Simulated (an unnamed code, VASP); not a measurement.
## One calculation of YbN, two programs

The input INCAR:

```
ALGO = Normal
EDIFF = 1E-7
ENCUT = 520
GGA = PE
ISIF = 2
ISMEAR = 0
ISPIN = 2
LASPH = T
LCHARG = T
LDAU = T
LDAUJ = 0 0
LDAUL = 3 -1
LDAUPRINT = 1
LDAUTYPE = 2
LDAUU = 6 0
LELF = T
LMAXMIX = 6
LORBIT = 11
LREAL = F
LVHAR = T
LWAVE = F
MAGMOM = 1.08 0.01
NBANDS = 26
NELM = 150
PREC = Accurate
SIGMA = 0.05
```

Contents of KPOINTS:

```
k-points
0
Gamma
  8 8 8
```

File POSCAR:

```
YbN
1.0
    0.0000000000      2.5553701498      2.5811819695
    2.5811819695      0.0000000000      2.5811819695
    2.5811819695      2.5553701498      0.0000000000
Yb N
1 1
Direct
    0.0000000000      0.0000000000      0.0000000000
    0.2500000000      0.2500000000      0.2500000000
```

Input for the unnamed code:

```yaml
crystal:
  lattice:
    - [0.0, 2.5553701498, 2.5811819695]
    - [2.5811819695, 0.0, 2.5811819695]
    - [2.5811819695, 2.5553701498, 0.0]
  atoms:
    - { symbol: Yb, position: [0.0, 0.0, 0.0], spin: 1.08 }
    - { symbol: "N", position: [0.25, 0.25, 0.25] }
basis:
  ecutwfc: 420
  ecutrho_ratio: 4
kpoints:
  mp_grid: { grid: [8, 8, 8] }
hamiltonian:
  xc: pbe
  hubbard:
    sites:
      - { species: Yb, l: f, u_eff: 6.0, starting_ns: start.occupation_matrices }
    ns_hold: { iters: 6 }
scf:
  occupations: { method: gaussian, width: 0.05 }
  lower_state_search: "off"
output:
  forces: true
  stress: true
  eigenvalues: true
  populations: true
  hubbard: { sites: [{ species: Yb, l: f }] }
magnetization:
  spin_polarized: true
```

Change from the starting cell: strain e2 = -0.01, atoms carried along.

Alike in both runs: task single point; functional PBE; k mesh 8 × 8 × 8; occupations gaussian, width 0.05 eV; collinear spin; Hubbard terms Yb f U = 6.0 eV.

|  | VASP | unnamed code |
| --- | --- | --- |
| version | VASP 6.6.1 | unnamed code |
| potentials or method | VASP PAW PBE potentials, release 64 (Yb, N) | scalar-relativistic, plane waves, PAW |
| plane-wave cutoff (eV) | 520 | 420 |
| valence electrons in the cell | 29 | 29 |

The unnamed code gave:

* pressure (GPa): 1.2
* traceless stress, the component that is largest in VASP (GPa): 0.10
* net moment per atom (μB): 0.50
* size of the moment on the site where the two differ most (μB): 0.98

Which values does VASP return?

Pressure (GPa): 2.3; traceless stress, the component that is largest in VASP (GPa): 0.08; net moment per atom (μB): 0.50; size of the moment on the site where the two differ most (μB): 0.66.

Site moments also hang on the region over which each program counts them. The programs project onto different local orbitals, so the same U acts differently, and such runs can settle in different states. The unnamed code's warnings: symmetry narrowed by occupation matrices.

Neither program's run includes spin-orbit coupling.

Run times:

|  | unnamed code | VASP |
| --- | --- | --- |
| wall time | 12 s | not given |
| run on | 2 threads | 1 core |
| processor | Arm Neoverse V2 | AMD EPYC 9R45 (Zen 5) |
| launch command | `dft run input.yaml --threads 2 --pin off --max-ram 2662MiB --backend cpu --events-out ev --progress --plain --runs-dir out` | `mpirun -np 1 vasp_std > vasp.out` |

Each time is that of a single run on a shared host, so it is rough. A run may also have computed things that aren't shown. The unnamed code was a development build. These times show the scale of the cost.
